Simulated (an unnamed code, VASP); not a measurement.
**One calculation of N, two programs**

```
N
1.0
    10.00000    0.00000    0.00000
     0.00000   10.30000    0.00000
     0.00000    0.00000   10.60000
N
1
Direct
  0.50000 0.48544 0.47170
```

Alike in both runs: task single point; functional LDA; k mesh 1 × 1 × 1; occupations gaussian, width 0.005 eV; collinear spin.

```csv
,VASP,unnamed code
version,VASP 6.6.1,unnamed code
potentials or method,"VASP PAW LDA potentials, release 64 (N)","scalar-relativistic, plane waves, PAW"
plane-wave cutoff (eV),520,420
valence electrons in the cell,5,5
```

The unnamed code gave:

```
gap on the k mesh at the Fermi level (eV)                     : 4.02
net moment per atom (μB)                                      : 3.00
size of the moment on the site where the two differ most (μB) : 3.00
```

Question: What did VASP give for the same quantities?

Answer: gap on the k mesh at the Fermi level (eV): 3.88; net moment per atom (μB): 3.00; size of the moment on the site where the two differ most (μB): 1.93.

LDA's correlation is that of Perdew and Zunger in VASP and of Perdew and Wang (1992) in the unnamed code. Site moments also hang on the region over which each program counts them. The unnamed code's warnings: stability check not made.

How long it took:

|  | VASP | unnamed code |
| --- | --- | --- |
| wall time | not given | 8.1 s |
| run on | 1 core | 2 threads |
| processor | Intel Xeon 8259CL | Intel Xeon Platinum 8259CL (Skylake/Cascade Lake) |
| launch command | `mpirun -np 1 vasp_gam > vasp.out` | `dft run input.yaml --threads 2 --pin off --max-ram 8192MiB --backend cpu --events-out ev --progress --plain --runs-dir out` |

Each run was timed once on a shared host, so it is rough. A time includes anything else that the run computed. The unnamed code was a development build.
